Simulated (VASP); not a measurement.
# Al2O3 (R3m) in VASP: notebook

The runs below take Al2O3 through single point, relaxation of cell and atoms, with PBEsol.

Program: VASP 6.6.1. These are calculated values, not measurements. Logs are shortened: lines on timing, memory, paths and dates and some standing lists are left out, and cuts for length are marked.

## 1. The cell of the first run

The structure is trigonal, space group R3m (No. 160). Conventional cell: a = 3.016 Å, b = 3.016 Å, c = 17.323 Å, α = 90.00°, β = 90.00°, γ = 120.00°. Within 2.6 Å of Al (site symmetry 3m) lie 6 O at 1.97 to 1.99 Å. Al (site symmetry 3m) has 5 O at 1.74 to 1.96 Å within 2.3 Å. O (site symmetry 3m) has 3 Al at 1.74 Å within 2.3 Å. O (site symmetry 3m) has 4 Al at 1.93 to 1.99 Å and 6 O at 2.57 to 2.62 Å within 2.7 Å. Within 2.7 Å of O (site symmetry 3m) lie 4 Al at 1.96 to 1.97 Å and 6 O at 2.57 to 2.60 Å.

## 2. Single point, PBEsol

Contents of INCAR:

```
SYSTEM = Al2O3
  PREC = Accurate
  ENCUT = 520
  EDIFF = 1E-6
  ISMEAR = 0
  SIGMA = 0.02
  LREAL = .False.
  LASPH = .True.
  NELM = 100
  ALGO = Normal
  ISIF = 2
  LWAVE = .False.
  LCHARG = .False.
  GGA = PS
  NBANDS = 20
```

Contents of KPOINTS:

```
regular mesh
0
Gamma
  12 12 12
  0 0 0
```

Contents of POSCAR:

```
Al2O3
1.0
    1.5078369171      0.8705500499      5.7744088195
   -1.5078369171      0.8705500499      5.7744088195
    0.0000000000     -1.7411000999      5.7744088195
Al O
2 3
Direct
    0.8070616843      0.8070616843      0.8070616843
    0.3067140361      0.3067140361      0.3067140361
    0.9717964859      0.9717964859      0.9717964859
    0.4178830307      0.4178830307      0.4178830307
    0.1935437431      0.1935437431      0.1935437431
```

Potentials or basis: VASP PAW PBE potentials, release 64 (Al, O).

On the command line:

```console
$ cat potpaw_PBE.64/Al/POTCAR potpaw_PBE.64/O/POTCAR > POTCAR
$ mpirun -np 1 vasp_std > vasp.out
```

OUTCAR:

```text
SYSTEM = Al2O3
   PREC = Accurate
   ENCUT = 520
   EDIFF = 1E-6
   ISMEAR = 0
   LREAL = .False.
   LASPH = .True.
   NELM = 100
   ISIF = 2
   GGA = PS

 ion  position               nearest neighbor table
   1  0.807  0.807  0.807-   5 1.97   5 1.97   5 1.97   4 1.99   4 1.99   4 1.99
   2  0.307  0.307  0.307-   3 1.74   3 1.74   3 1.74   4 1.93   5 1.96
   3  0.972  0.972  0.972-   2 1.74   2 1.74   2 1.74
   4  0.418  0.418  0.418-   2 1.93   1 1.99   1 1.99   1 1.99
   5  0.194  0.194  0.194-   2 1.96   1 1.97   1 1.97   1 1.97

  LATTYP: Found a trigonal (rhomboedric) cell.
 ALAT       =     6.0311878409
 COS(alpha) =     0.8749933749

  Lattice vectors:

 A1 = (   1.5078369171,   0.8705500499,   5.7744088195)
 A2 = (  -1.5078369171,   0.8705500499,   5.7744088195)
 A3 = (   0.0000000000,  -1.7411000999,   5.7744088195)

Analysis of symmetry for initial positions (statically):
=====================================================================
 Subroutine PRICEL returns:
 Original cell was already a primitive cell.

 Routine SETGRP: Setting up the symmetry group for a
 trigonal (rhombohedral) supercell.

 Subroutine GETGRP returns: Found  6 space group operations
 (whereof  6 operations were pure point group operations)
 out of a pool of 12 trial point group operations.

The static configuration has the point symmetry C_3v.

Analysis of symmetry for dynamics (positions and initial velocities):
=====================================================================
 Subroutine PRICEL returns:
 Original cell was already a primitive cell.

 Routine SETGRP: Setting up the symmetry group for a
 trigonal (rhombohedral) supercell.

 Subroutine GETGRP returns: Found  6 space group operations
 (whereof  6 operations were pure point group operations)
 out of a pool of 12 trial point group operations.

The dynamic configuration has the point symmetry C_3v.

 Subroutine INISYM returns: Found  6 space group operations
 (whereof  6 operations are pure point group operations),
 and found     1 'primitive' translations

----------------------------------------------------------------------------------------

                                     Primitive cell

  volume of cell :      45.4786

  direct lattice vectors                    reciprocal lattice vectors
     1.507836917  0.870550050  5.774408819     0.331600848  0.191449839  0.057725967
    -1.507836917  0.870550050  5.774408819    -0.331600848  0.191449839  0.057725967
[... 93 lines left out ...]
   EDIFFG = 0.1E-04   stopping-criterion for IOM
   NSW    =      0    number of steps for IOM
   IBRION =     -1    ionic relax: 0-MD 1-quasi-New 2-CG
   NFREE  =      0    steps in history (QN), initial steepest desc. (CG)
   ISIF   =      2    stress and relaxation
   ISYM   =      2    0-nonsym 1-usesym 2-fastsym
   POTIM  = 0.5000    time-step for ionic-motion
   TEBEG  =    0.0;   TEEND  =   0.0 temperature during run
   PSTRESS=    0.0 pullay stress
   NELECT =      24.0000    total number of electrons
   NUPDOWN=      -1.0000    fix difference up-down
   EMIN   =  10.00;   EMAX   =-10.00  energy-range for DOS
   EFERMI =   0.00;   METHOD = LEGACY
   ISMEAR =     0;   SIGMA  =   0.02  broadening in eV -4-tet -1-fermi 0-gaus
   EFERMI_NEDOS =   21; number of points for ismear=-14 and -15
   IALGO  =     38    algorithm
   IMIX   =      4    mixing-type and parameters
     AMIX     =   0.40;   BMIX     =  1.00
     AMIX_MAG =   1.60;   BMIX_MAG =  1.00
  volume/ion in A,a.u.               =       9.10        61.38
  Fermi-wavevector in a.u.,A,eV,Ry     =   1.322949  2.500010 23.812819  1.750193
  Thomas-Fermi vector in A             =   2.452592
   LORBIT       =      0    0 simple, 1 ext, 2 COOP (PROOUT), +10 PAW based schemes
   GGA     = PS    functional components
   LHFCALC =     F    Hartree Fock is set to
   AEXX    =    0.0000 exact exchange contribution
   IVDW    =     0    specifies the selected vdW correction
   LEPSILON=     F    determine dielectric tensor
   LRPA    =     F    only Hartree local field effects (RPA)
 non-spin polarized calculation
 Gauss-broadening in eV      SIGMA  =   0.02
  energy-cutoff  :      520.00
  volume of cell :       45.48
 maximum number of plane-waves:      1246
 NGX is ok and might be reduce to    48
   NGX = 23   NGY = 23   NGZ = 23

 number of electron      24.0000000 magnetization

 Free energy of the ion-electron system (eV)
  ---------------------------------------------------
  ext. energy  EPLUGINS =         0.00000000
  ---------------------------------------------------
  free energy    TOTEN  =       -38.78861270 eV

  energy without entropy =      -38.78861270  energy(sigma->0) =      -38.78861270

 E-fermi :   6.2367     XC(G=0): -11.5614

 val. band max:        6.1154936076   @ k =   0.0000   0.0000   0.0000
 cond. band min:      10.1939295066   @ k =   0.0000   0.0000   0.0000
 fundamental gap:      4.0784358991
 Fermi energy:         6.2367234348

 k-point     1 :       0.0000    0.0000    0.0000
  band No.  band energies     occupation
      1     -13.6039      2.00000
      2     -11.8426      2.00000
      3     -10.7143      2.00000
      4       1.0695      2.00000
      5       1.6557      2.00000
      6       2.2620      2.00000
[... 541 lines left out ...]
     19      19.8313      0.00000
     20      20.5765      0.00000

 [... further k-points ...]

------------------------ aborting loop because EDIFF is reached ----------------------------------------

  FORCE on cell =-STRESS in cart. coord.  units (eV):
  Direction    XX          YY          ZZ          XY          YZ          ZX
  --------------------------------------------------------------------------------------
  -------------------------------------------------------------------------------------
  Total        0.0843361      0.0843361      0.0012734      0.0000000     -0.0000000      0.0000000
  in kB        2.9710994      2.9710994      0.0448622      0.0000000     -0.0000000      0.0000000
  external PRESSURE =       1.9956870 kB  Pullay stress =       0.0000000 kB

 VOLUME and BASIS-vectors are now :
 -----------------------------------------------------------------------------
  energy-cutoff  :      520.00
  volume of cell :       45.48
      direct lattice vectors                 reciprocal lattice vectors
     1.507836917  0.870550050  5.774408819     0.331600848  0.191449839  0.057725967
    -1.507836917  0.870550050  5.774408819    -0.331600848  0.191449839  0.057725967
     0.000000000 -1.741100100  5.774408819     0.000000000 -0.382899677  0.057725967

 POSITION                                       TOTAL-FORCE (eV/Angst)
 -----------------------------------------------------------------------------------
      0.00000     -0.00000     13.98091         0.000000     -0.000000      0.000813
      0.00000     -0.00000      5.31328         0.000000      0.000000     -0.002671
      0.00000     -0.00000     16.83465         0.000000      0.000000     -0.001031
      0.00000     -0.00000      7.23908         0.000000     -0.000000      0.003791
      0.00000     -0.00000      3.35280         0.000000      0.000000     -0.000902
 -----------------------------------------------------------------------------------
    total drift:                                0.000000     -0.000000     -0.000061

  FREE ENERGIE OF THE ION-ELECTRON SYSTEM (eV)
  ---------------------------------------------------
  free  energy   TOTEN  =       -38.7886126984 eV

  energy  without entropy=      -38.7886126984  energy(sigma->0) =      -38.78861270
```

OSZICAR:

```text
N       E                     dE             d eps       ncg     rms          rms(c)
DAV:   1     0.803911909376E+02    0.80391E+02   -0.12486E+04  7560   0.111E+03
DAV:   2    -0.384143416027E+02   -0.11881E+03   -0.11570E+03  8852   0.240E+02
DAV:   3    -0.429740338913E+02   -0.45597E+01   -0.45460E+01 10044   0.468E+01
DAV:   4    -0.429973105268E+02   -0.23277E-01   -0.23274E-01  9208   0.374E+00
DAV:   5    -0.429975415683E+02   -0.23104E-03   -0.23104E-03  9952   0.366E-01    0.123E+01
DAV:   6    -0.388622457443E+02    0.41353E+01   -0.12519E+01  8628   0.246E+01    0.462E+00
DAV:   7    -0.388163358066E+02    0.45910E-01   -0.31319E-01  9028   0.375E+00    0.239E+00
DAV:   8    -0.387893120413E+02    0.27024E-01   -0.31842E-02  9148   0.181E+00    0.702E-01
DAV:   9    -0.387883288784E+02    0.98316E-03   -0.73180E-03  9928   0.716E-01    0.217E-01
DAV:  10    -0.387886513173E+02   -0.32244E-03   -0.74799E-04  8872   0.201E-01    0.668E-02
DAV:  11    -0.387886080544E+02    0.43263E-04   -0.12301E-04  9244   0.102E-01    0.387E-02
DAV:  12    -0.387886128743E+02   -0.48199E-05   -0.29911E-05  8784   0.439E-02    0.577E-03
DAV:  13    -0.387886126984E+02    0.17593E-06   -0.12618E-06  7360   0.105E-02
   1 F= -.38788613E+02 E0= -.38788613E+02  d E =-.721445E-21
```

Wall time 4.6 min (1 thread of Intel Xeon 6975P-C (Granite Rapids), shared host); peak memory 0.39 GiB.

Results:

| Quantity | Value |
| --- | --- |
| Free energy | -38.7886 eV |
| Pressure | 0.2 GPa |
| Largest force | 0.004 eV/Å |
| Band gap on the k mesh | 4.08 eV |

Forces in eV/Å, atoms in the order of the input:
```
Al   0.000  0.000  0.001
Al   0.000  0.000 -0.003
O    0.000  0.000 -0.001
O    0.000  0.000  0.004
O    0.000  0.000 -0.001
```

Levels at points of the mesh, in eV from the valence-band top:
| k point | band 8 | band 9 | band 10 | band 11 | band 12 | band 13 | band 14 | band 15 | band 16 | band 17 |
| --- | --- | --- | --- | --- | --- | --- | --- | --- | --- | --- |
| (0.00, 0.00, 0.00) | -1.92 | -1.92 | -1.03 | -1.03 | 0.00 | 4.08 | 7.48 | 7.65 | 12.28 | 12.28 |
| (0.50, 0.00, 0.00) | -3.00 | -2.93 | -2.36 | -1.14 | -0.87 | 6.73 | 7.90 | 9.37 | 11.39 | 12.24 |
| (0.50, 0.50, 0.00) | -2.63 | -2.57 | -2.37 | -1.44 | -1.19 | 6.54 | 7.98 | 8.98 | 11.66 | 12.39 |
| (0.50, 0.50, 0.50) | -1.85 | -1.85 | -1.81 | -1.09 | -1.09 | 5.58 | 6.28 | 7.46 | 12.21 | 12.21 |

Caveat: the PAW data sets were made with another functional, which shifts forces and pressure a little.

## 3. Relaxation of cell and atoms, PBEsol

This run uses another cell than the first one, of 9.00 Å³/atom.

Contents of INCAR:

```
PREC = Accurate
ENCUT = 600
EDIFF = 1E-7
ISMEAR = 0
SIGMA = 0.02
LREAL = False
LASPH = True
NELM = 100
ALGO = Normal
ISIF = 3
LWAVE = False
LCHARG = False
GGA = PS
IBRION = 2
NSW = 100
EDIFFG = -0.005
```

Contents of KPOINTS:

```
regular mesh
0
Gamma
  12 12 12
```

Contents of POSCAR:

```
Al2O3
1.0
    1.5008432480      0.8665122532      5.7667137800
   -1.5008432480      0.8665122532      5.7667137800
    0.0000000000     -1.7330245065      5.7667137800
Al O
2 3
Direct
    0.8070612800      0.8070612800      0.8070612800
    0.3067396100      0.3067396100      0.3067396100
    0.9718274100      0.9718274100      0.9718274100
    0.4178758700      0.4178758700      0.4178758700
    0.1934948100      0.1934948100      0.1934948100
```

Potentials or basis: VASP PAW PBE potentials, release 64 (Al, O).

On the command line:

```console
$ cat potpaw_PBE.64/Al/POTCAR potpaw_PBE.64/O/POTCAR > POTCAR
$ mpirun -np 1 vasp_std > vasp.out
```

OUTCAR:

```text
PREC = Accurate
   ENCUT = 600
   EDIFF = 1E-7
   ISMEAR = 0
   LREAL = False
   LASPH = True
   NELM = 100
   ISIF = 3
   GGA = PS
   IBRION = 2
   NSW = 100
   EDIFFG = -0.005

 ion  position               nearest neighbor table
   1  0.807  0.807  0.807-   5 1.96   5 1.96   5 1.96   4 1.98   4 1.98   4 1.98   2 3.36   2 3.36
                             2 3.36
   2  0.307  0.307  0.307-   3 1.73   3 1.73   3 1.73   4 1.92   5 1.96   1 3.36   1 3.36   1 3.36

   3  0.972  0.972  0.972-   2 1.73   2 1.73   2 1.73
   4  0.418  0.418  0.418-   2 1.92   1 1.98   1 1.98   1 1.98
   5  0.193  0.193  0.193-   2 1.96   1 1.96   1 1.96   1 1.96

  LATTYP: Found a trigonal (rhomboedric) cell.
 ALAT       =     6.0214916558
 COS(alpha) =     0.8757511181

  Lattice vectors:

 A1 = (   1.5008432480,   0.8665122532,   5.7667137800)
 A2 = (  -1.5008432480,   0.8665122532,   5.7667137800)
 A3 = (   0.0000000000,  -1.7330245065,   5.7667137800)

Analysis of symmetry for initial positions (statically):
=====================================================================
 Subroutine PRICEL returns:
 Original cell was already a primitive cell.

 Routine SETGRP: Setting up the symmetry group for a
 trigonal (rhombohedral) supercell.
[... 181 lines left out ...]
  -------------------------------------------------------------------------------------
  Total        0.8799432      0.8799432      0.3417711      0.0000000     -0.0000000     -0.0000000
  in kB       31.3310917     31.3310917     12.1690377      0.0000000     -0.0000000     -0.0000000
  external PRESSURE =      24.9437404 kB  Pullay stress =       0.0000000 kB
[... 182 lines left out ...]
--------------------------------------- Ionic step        6  -------------------------------------------

 number of electron      24.0000000 magnetization

 Free energy of the ion-electron system (eV)
  ---------------------------------------------------
  ext. energy  EPLUGINS =         0.00000000
  ---------------------------------------------------
  free energy    TOTEN  =       -38.79603186 eV

  energy without entropy =      -38.79603186  energy(sigma->0) =      -38.79603186

 E-fermi :   6.2786     XC(G=0): -11.5628

 val. band max:        6.1190865549   @ k =   0.0000   0.0000   0.0000
 cond. band min:      10.1981302300   @ k =   0.0000   0.0000   0.0000
 fundamental gap:      4.0790436752
 Fermi energy:         6.2785651783

 k-point     1 :       0.0000    0.0000    0.0000
  band No.  band energies     occupation
      1     -13.5999      2.00000
      2     -11.8386      2.00000
      3     -10.7130      2.00000
      4       1.0718      2.00000
      5       1.6621      2.00000
      6       2.2688      2.00000
[... 433 lines left out ...]
      3     -10.5880      2.00000
      4      -1.0296      2.00000
      5       0.2482      2.00000
      6       0.9061      2.00000
[... 8 lines left out ...]
     15      16.2445      0.00000
     16      17.0102      0.00000

 [... further k-points ...]

------------------------ aborting loop because EDIFF is reached ----------------------------------------

  FORCE on cell =-STRESS in cart. coord.  units (eV):
  Direction    XX          YY          ZZ          XY          YZ          ZX
  --------------------------------------------------------------------------------------
  -------------------------------------------------------------------------------------
  Total       -0.0033149     -0.0033149      0.0033909      0.0000000     -0.0000000      0.0000000
  in kB       -0.1168238     -0.1168238      0.1195002      0.0000000     -0.0000000      0.0000000
  external PRESSURE =      -0.0380491 kB  Pullay stress =       0.0000000 kB
[... 20 lines left out ...]
  FREE ENERGIE OF THE ION-ELECTRON SYSTEM (eV)
  ---------------------------------------------------
  free  energy   TOTEN  =       -38.7960318595 eV

  energy  without entropy=      -38.7960318595  energy(sigma->0) =      -38.79603186

 reached required accuracy - stopping structural energy minimisation
```

OSZICAR:

```text
N       E                     dE             d eps       ncg     rms          rms(c)
DAV:   1     0.107299882663E+03    0.10730E+03   -0.13948E+04  6056   0.156E+03
DAV:   2    -0.387863683986E+02   -0.14609E+03   -0.14345E+03  7576   0.291E+02
[... 46 lines left out ...]
   5 F= -.38796029E+02 E0= -.38796029E+02  d E =-.881928E-04
       N       E                     dE             d eps       ncg     rms          rms(c)
DAV:   1    -0.387960337552E+02   -0.42462E-05   -0.13346E-03  6048   0.330E-01    0.121E-02
DAV:   2    -0.387960331189E+02    0.63633E-06   -0.28536E-05  9056   0.473E-02    0.634E-03
DAV:   3    -0.387960319628E+02    0.11561E-05   -0.22197E-06  8824   0.148E-02    0.230E-03
DAV:   4    -0.387960318550E+02    0.10785E-06   -0.45059E-07  8872   0.651E-03    0.638E-04
DAV:   5    -0.387960318595E+02   -0.45266E-08   -0.29035E-08  4784   0.172E-03
   6 F= -.38796032E+02 E0= -.38796032E+02  d E =-.242848E-05
```

Wall time 14 min (1 thread of Intel Xeon 6975P-C (Granite Rapids), shared host); peak memory 0.41 GiB.

Results:

| Property | Result |
| --- | --- |
| Free energy | -38.7960 eV |
| Relaxed volume | 9.09 Å³/atom |
| Relaxed cell | a = 6.027 Å, b = 6.027 Å, c = 6.027 Å, α = 28.98°, β = 28.98°, γ = 28.98° |
| Space group after relaxing (to 0.1 Å) | R3m (No. 160) |
| Energy gained by relaxing | 0.9 meV/atom |
| Ionic steps | 6 |
| Pressure after relaxing | 0.0 GPa |
| Largest force after relaxing | 0.004 eV/Å |
| Band gap on the k mesh | 4.08 eV |

Forces on the atoms (eV/Å):
```
Al   0.000  0.000  0.004
Al   0.000  0.000 -0.002
O    0.000  0.000  0.000
O    0.000  0.000  0.000
O    0.000  0.000 -0.002
```

Step by step:
| step | energy change (eV) | largest force (eV/Å) | pressure (GPa) | volume (Å³) |
| --- | --- | --- | --- | --- |
| 1 | 0.0000 | 0.0597 | 2.49 | 45.00 |
| 2 | -0.0009 | 0.0902 | -2.24 | 45.92 |
| 3 | -0.0042 | 0.0222 | -0.05 | 45.48 |
| 4 | -0.0043 | 0.0040 | -0.02 | 45.47 |
| 5 | -0.0043 | 0.0090 | -0.01 | 45.47 |
| 6 | -0.0043 | 0.0036 | 0.00 | 45.46 |

Final structure:
```cif
data_structure
_symmetry_space_group_name_H-M 'P 1'
_symmetry_Int_Tables_number 1
_cell_length_a 6.0272
_cell_length_b 6.0272
_cell_length_c 6.0272
_cell_angle_alpha 28.981
_cell_angle_beta 28.981
_cell_angle_gamma 28.981
_cell_volume 45.46
loop_
_atom_site_label
_atom_site_type_symbol
_atom_site_fract_x
_atom_site_fract_y
_atom_site_fract_z
_atom_site_occupancy
Al1 Al 0.80706 0.80706 0.80706 1
Al2 Al 0.30670 0.30670 0.30670 1
O1 O 0.97179 0.97179 0.97179 1
O2 O 0.41790 0.41790 0.41790 1
O3 O 0.19354 0.19354 0.19354 1
```

Caveat: the PAW data sets were made with another functional, which shifts forces and pressure a little. A k mesh can miss the band edges.

(Part 1 of 2 ends here.)
